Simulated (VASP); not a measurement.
# Cu (Fm-3m) in VASP: a series of runs

The runs below take Cu through single point, relaxation of cell and atoms, with PBEsol.

Program: VASP 6.6.1. These are calculated values, not measurements. Logs are shortened: lines on timing, memory, paths and dates and some standing lists are left out, and cuts for length are marked.

## (1) The cell of the first run

The structure is cubic, space group Fm-3m (No. 225). The conventional cell has a = 3.564 Å, b = 3.564 Å, c = 3.564 Å, α = 90.00°, β = 90.00°, γ = 90.00°. Cu (site symmetry m-3m) has 12 Cu at 2.52 Å within 3.3 Å.

## (2) Single point, PBEsol

File INCAR:

```
PREC = Accurate ; ENCUT = 520
EDIFF = 1E-6 ; ISMEAR = 0
SIGMA = 0.1 ; LREAL = False
LASPH = True ; NELM = 80
ALGO = Fast ; ISIF = 2
LWAVE = False ; LCHARG = False
GGA = PS ; NBANDS = 12
```

File KPOINTS:

```
Automatic mesh
0
Gamma
  20 20 20
```

File POSCAR:

```
Cu
1.0
    1.2601784535      0.7275643694      2.0578167262
   -1.2601784535      0.7275643694      2.0578167262
    0.0000000000     -1.4551287388      2.0578167262
Cu
1
Direct
    0.0000000000      0.0000000000      0.0000000000
```

Potentials or basis: VASP PAW PBE potentials, release 64 (Cu).

The run is started by

```sh
> cat potpaw_PBE.64/Cu/POTCAR > POTCAR
> mpirun -np 1 vasp_std > vasp.out
```

OUTCAR:

```text
PREC = Accurate
   ENCUT = 520
   EDIFF = 1E-6
   ISMEAR = 0
   LREAL = False
   LASPH = True
   NELM = 80
   ISIF = 2
   GGA = PS

 ion  position               nearest neighbor table
   1  0.000  0.000  0.000-

  LATTYP: Found a trigonal (rhomboedric) cell.
 ALAT       =     2.5203192903
 COS(alpha) =     0.4999850745

  Lattice vectors:

 A1 = (   1.2601784535,   0.7275643694,   2.0578167262)
 A2 = (  -1.2601784535,   0.7275643694,   2.0578167262)
 A3 = (   0.0000000000,  -1.4551287388,   2.0578167262)

Analysis of symmetry for initial positions (statically):
=====================================================================
 Subroutine PRICEL returns:
 Original cell was already a primitive cell.

 Routine SETGRP: Setting up the symmetry group for a
 trigonal (rhombohedral) supercell.

 Subroutine GETGRP returns: Found 12 space group operations
 (whereof 12 operations were pure point group operations)
 out of a pool of 12 trial point group operations.

The static configuration has the point symmetry D_3d.

Analysis of symmetry for dynamics (positions and initial velocities):
=====================================================================
 Subroutine PRICEL returns:
 Original cell was already a primitive cell.

 Routine SETGRP: Setting up the symmetry group for a
 trigonal (rhombohedral) supercell.

 Subroutine GETGRP returns: Found 12 space group operations
 (whereof 12 operations were pure point group operations)
 out of a pool of 12 trial point group operations.

The dynamic configuration has the point symmetry D_3d.

 Subroutine INISYM returns: Found 12 space group operations
 (whereof 12 operations are pure point group operations),
 and found     1 'primitive' translations

----------------------------------------------------------------------------------------

                                     Primitive cell

  volume of cell :      11.3204

  direct lattice vectors                    reciprocal lattice vectors
     1.260178454  0.727564369  2.057816726     0.396769202  0.229074806  0.161983975
    -1.260178454  0.727564369  2.057816726    -0.396769202  0.229074806  0.161983975
     0.000000000 -1.455128739  2.057816726     0.000000000 -0.458149612  0.161983975

  length of vectors
     2.520319290  2.520319290  2.520319290     0.485942255  0.485942255  0.485942255

  position of ions in fractional coordinates (direct lattice)
     0.000000000  0.000000000  0.000000000

[... 77 lines left out ...]
   EDIFFG = 0.1E-04   stopping-criterion for IOM
   NSW    =      0    number of steps for IOM
   IBRION =     -1    ionic relax: 0-MD 1-quasi-New 2-CG
   NFREE  =      0    steps in history (QN), initial steepest desc. (CG)
   ISIF   =      2    stress and relaxation
   ISYM   =      2    0-nonsym 1-usesym 2-fastsym
   POTIM  = 0.5000    time-step for ionic-motion
   TEBEG  =    0.0;   TEEND  =   0.0 temperature during run
   PSTRESS=    0.0 pullay stress
   NELECT =      11.0000    total number of electrons
   NUPDOWN=      -1.0000    fix difference up-down
   EMIN   =  10.00;   EMAX   =-10.00  energy-range for DOS
   EFERMI =   0.00;   METHOD = LEGACY
   ISMEAR =     0;   SIGMA  =   0.10  broadening in eV -4-tet -1-fermi 0-gaus
   EFERMI_NEDOS =   21; number of points for ismear=-14 and -15
   IALGO  =     68    algorithm
   IMIX   =      4    mixing-type and parameters
     AMIX     =   0.40;   BMIX     =  1.00
     AMIX_MAG =   1.60;   BMIX_MAG =  1.00
  volume/ion in A,a.u.               =      11.32        76.39
  Fermi-wavevector in a.u.,A,eV,Ry     =   1.621506  3.064202 35.773554  2.629282
  Thomas-Fermi vector in A             =   2.715271
   LORBIT       =      0    0 simple, 1 ext, 2 COOP (PROOUT), +10 PAW based schemes
   GGA     = PS    functional components
   LHFCALC =     F    Hartree Fock is set to
   AEXX    =    0.0000 exact exchange contribution
   IVDW    =     0    specifies the selected vdW correction
   LEPSILON=     F    determine dielectric tensor
   LRPA    =     F    only Hartree local field effects (RPA)
 non-spin polarized calculation
 RMM-DIIS sequential band-by-band and
 Gauss-broadening in eV      SIGMA  =   0.10
  energy-cutoff  :      520.00
  volume of cell :       11.32
 maximum number of plane-waves:       322
   NGX =  9   NGY =  9   NGZ =  9

 number of electron      11.0000013 magnetization

 Free energy of the ion-electron system (eV)
  ---------------------------------------------------
  ext. energy  EPLUGINS =         0.00000000
  ---------------------------------------------------
  free energy    TOTEN  =        -4.30997119 eV

  energy without entropy =       -4.30868128  energy(sigma->0) =       -4.30932623

 E-fermi :   7.9006     XC(G=0): -13.1569

 val. band max:        7.8470582203   @ k =   0.4500   0.1500   0.4500
 cond. band min:       7.9050348499   @ k =   0.1000  -0.4000  -0.1500
 fundamental gap:      0.0579766296
 Fermi energy:         7.9006162668

 k-point     1 :       0.0000    0.0000    0.0000
  band No.  band energies     occupation
      1      -1.7819      2.00000
      2       4.7769      2.00000
      3       4.7769      2.00000
      4       4.7770      2.00000
      5       5.6656      2.00000
      6       5.6656      2.00000
      7      30.8567      0.00000
      8      33.8023      0.00000
      9      33.8023      0.00000
     10      33.8034      0.00000
     11      36.3203      0.00000
     12      36.3209      0.00000
[... 331 lines left out ...]
 k-point    24 :       0.0500    0.0500   -0.0500
  band No.  band energies     occupation
      1      -1.4391      2.00000
      2       4.6855      2.00000
      3       4.8505      2.00000
      4       4.8533      2.00000
      5       5.5910      2.00000
      6       5.6885      2.00000
      7      29.2555      0.00000
      8      31.3701      0.00000
      9      31.7308      0.00000
     10      33.5762      0.00000
     11      36.9411      0.00000
     12      38.6265      0.00000

 [... further k-points ...]
[... 5 lines left out ...]
  --------------------------------------------------------------------------------------
  -------------------------------------------------------------------------------------
  Total        0.0431037      0.0431037      0.0434350      0.0000000      0.0000000      0.0000000
  in kB        6.1004698      6.1004698      6.1473672      0.0000000      0.0000000      0.0000000
  external PRESSURE =       6.1161023 kB  Pullay stress =       0.0000000 kB

 VOLUME and BASIS-vectors are now :
 -----------------------------------------------------------------------------
  energy-cutoff  :      520.00
  volume of cell :       11.32
      direct lattice vectors                 reciprocal lattice vectors
     1.260178454  0.727564369  2.057816726     0.396769202  0.229074806  0.161983975
    -1.260178454  0.727564369  2.057816726    -0.396769202  0.229074806  0.161983975
     0.000000000 -1.455128739  2.057816726     0.000000000 -0.458149612  0.161983975

 POSITION                                       TOTAL-FORCE (eV/Angst)
 -----------------------------------------------------------------------------------
      0.00000      0.00000      0.00000         0.000000      0.000000      0.000000
 -----------------------------------------------------------------------------------
    total drift:                               -0.000000     -0.000000      0.000000

  FREE ENERGIE OF THE ION-ELECTRON SYSTEM (eV)
  ---------------------------------------------------
  free  energy   TOTEN  =        -4.3099711906 eV

  energy  without entropy=       -4.3086812765  energy(sigma->0) =       -4.30932623
```

Wall time 70 s (1 thread of Intel Xeon 6975P-C, shared host); peak memory 0.21 GiB.

What came out:

```yaml
Free_energy: -4.3100 eV
Pressure: 0.6 GPa
```

Caveat: the PAW data sets were made with another functional, which shifts forces and pressure a little.

## (3) Relaxation of cell and atoms, PBEsol

File INCAR:

```
SYSTEM = Cu
PREC = Accurate
ENCUT = 600
EDIFF = 1E-7
ISMEAR = 0
SIGMA = 0.1
LREAL = .False.
LASPH = .True.
NELM = 80
ALGO = Normal
ISIF = 3
LWAVE = .False.
LCHARG = .False.
GGA = PS
IBRION = 2
NSW = 80
EDIFFG = -0.01
```

File KPOINTS:

```
Automatic mesh
0
Gamma
  20 20 20
  0 0 0
```

POSCAR is that of step 2.

Potentials or basis: VASP PAW PBE potentials, release 64 (Cu).

The run is started by

```sh
> cat potpaw_PBE.64/Cu/POTCAR > POTCAR
> mpirun -np 1 vasp_std > vasp.out
```

It took 1.7 min on 1 thread of Intel Xeon 6975P-C, shared host; peak memory 0.23 GiB.

The run converged. Its results:

```
Free energy                            : -4.3102 eV
Relaxed volume                         : 11.37 Å³/atom
Relaxed cell                           : a = 2.524 Å, b = 2.524 Å, c = 2.524 Å, α = 60.00°, β = 60.00°, γ = 60.00°
Space group after relaxing (to 0.05 Å) : Fm-3m (No. 225)
Energy gained by relaxing              : 0.1 meV/atom
Ionic steps                            : 3
Pressure after relaxing                : 0.0 GPa
```

Final structure:
```
Cu
1.0
     1.26185    0.72853    2.06057
    -1.26185    0.72853    2.06057
     0.00000   -1.45706    2.06057
Cu
1
Direct
  0.00000 0.00000 0.00000
```

Levels at points of the mesh, in eV from the Fermi level:
```
           k point  band 2  band 3  band 4  band 5  band 6  band 7  band 8  band 9
(0.00, 0.00, 0.00)   -3.11   -3.11   -3.11   -2.23   -2.23   22.92   25.84   25.84
(0.50, 0.00, 0.00)   -3.14   -3.14   -1.63   -1.63   -1.12    3.97   21.40   22.65
(0.50, 0.50, 0.50)   -3.14   -3.14   -1.63   -1.63   -1.12    3.97   21.40   22.65
(0.50, 0.50, 0.00)   -4.60   -1.64   -1.48   -1.48    1.46    7.40   13.37   13.37
```

Caveat: the PAW data sets were made with another functional, which shifts forces and pressure a little.

## (4) Single point, PBEsol

File INCAR:

```
SYSTEM = Cu
PREC = Accurate
ENCUT = 520
EDIFF = 1E-6
ISMEAR = 0
SIGMA = 0.1
LREAL = .FALSE.
LASPH = .TRUE.
NELM = 60
ALGO = Fast
ISIF = 2
LWAVE = .FALSE.
LCHARG = .FALSE.
GGA = PS
NBANDS = 42
```

File KPOINTS:

```
Automatic mesh
0
G
  10 10 8
  0 0 0
```

File POSCAR:

```
Cu
1.0
    1.2601784535     -0.7275643694      4.1156334524
   -1.2601784535     -3.6378218469      2.0578167262
    3.7805353606     -2.1826931081      0.0000000000
Cu
6
Direct
    0.1666666667      0.6666666667      0.5000000000
    0.0000000000      0.0000000000      0.0000000000
    0.3333333333      0.3333333333      0.0000000000
    0.6666666667      0.6666666667      0.0000000000
    0.5000000000      0.0000000000      0.5000000000
    0.8333333333      0.3333333333      0.5000000000
```

The run is started by

```sh
> cat potpaw_PBE.64/Cu/POTCAR > POTCAR
> mpirun -np 1 vasp_std > vasp.out
```

Wall time 6.8 min (1 thread of Intel Xeon 6975P-C, shared host); peak memory 0.51 GiB.

The run converged. Its results:

| Property | Result |
| --- | --- |
| Free energy | -25.8543 eV |
| Pressure | 1.2 GPa |
| Band gap on the k mesh | zero (band 33 reaches 11.39 eV, above the bottom of band 34 at 6.69 eV) |

Levels at points of the mesh, in eV from the Fermi level:
```tsv
k point	band 29	band 30	band 31	band 32	band 33	band 34	band 35	band 36	band 37	band 38
(0.00, 0.00, 0.00)	-1.71	-1.68	-1.68	-1.18	3.32	3.32	3.61	3.61	3.94	4.96
(0.50, 0.00, 0.00)	-1.80	-1.80	-1.64	-1.64	0.95	0.95	1.70	1.70	6.89	6.89
(0.00, 0.50, 0.00)	-1.68	-1.68	-1.53	-1.53	-1.18	1.41	3.61	3.61	3.94	4.96
(0.00, 0.00, 0.50)	-1.80	-1.80	-1.80	-1.80	3.44	3.44	3.44	3.44	5.45	5.45
(0.50, 0.00, 0.50)	-1.68	-1.68	-1.53	-1.53	-1.18	-0.08	-0.08	1.41	3.94	7.38
(0.00, 0.50, 0.50)	-1.64	-1.64	-1.21	-1.21	-1.21	-1.21	0.95	0.95	6.89	6.89
```

Caveat: the PAW data sets were made with another functional, which shifts forces and pressure a little.

## (5) Summary

```csv
task,cell,k mesh,cutoff (eV),gap on the mesh (eV),pressure (GPa)
single point,"a = 2.520 Å, angles 60.0°, 1 atom",20 × 20 × 20,520,none,0.6
relaxation of cell and atoms,"relaxed from a = 2.520 Å, angles 60.0°, 1 atom",20 × 20 × 20,600,none,0.0
single point,"a = 4.365 Å, angles 80.4, 70.5, 60.0°, 6 atoms",10 × 10 × 8,520,none,1.2
```

Alike in all rows: level PBEsol; potentials or basis VASP PAW PBE potentials, release 64 (Cu); no spin polarisation; smearing gaussian 0.1 eV.

Caveats: the PAW data sets were made with another functional, which shifts forces and pressure a little.

Total energies depend on the potentials used, so only differences within one code and one set of settings carry meaning.
